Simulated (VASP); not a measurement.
The system is Ti.

```
Ti
1.0
     2.95000    0.00000    0.00000
    -1.47500    2.55477    0.00000
     0.00000    0.00000    4.68000
Ti
2
Direct
  0.33333 0.66667 0.25000
  0.66667 0.33333 0.75000
```

```yaml
Program: VASP 6.6.1
Task: relaxation of volume and atoms at fixed shape
Functional: LDA
Potentials_or_basis: VASP PAW LDA potentials, release 64 (Ti_sv)
Cutoff: 500 eV
k_mesh: 9 × 9 × 5
Occupations: gaussian, width 0.1 eV
Spin: no spin polarisation
```

At the start: pressure -10.0 GPa; volume 17.64 Å³/atom.

Problem. Where does the relaxation end?

Solution. Over 3 steps the energy falls by 52.4 meV/atom and the volume is 16.09 Å³/atom (-8.8 %); space group P6_3/mmc (No. 194, to 0.1 Å) before and after.

Step by step:
```csv
step,energy change (eV),largest force (eV/Å),pressure (GPa),volume (Å³)
1,0.0000,0.0000,-10.03,35.27
2,-0.0373,0.0000,10.24,29.93
3,-0.1049,0.0000,-0.11,32.17
```

Final structure:
```yaml
crystal:
  lattice:
    - [2.86099, 0.00000, 0.00000]
    - [-1.43050, 2.47769, 0.00000]
    - [0.00000, 0.00000, 4.53879]
  atoms:
    - { symbol: Ti, position: [0.33333, 0.66667, 0.25000] }
    - { symbol: Ti, position: [0.66667, 0.33333, 0.75000] }
```

Run time: the LDA cell relaxation behind this (2 atoms in its input) needed 39 s on one MPI rank of Intel Xeon (Emerald Rapids). Launch command: `mpirun -np 1 vasp_std > vasp.out`. The host was shared with other jobs, which can slow a run.
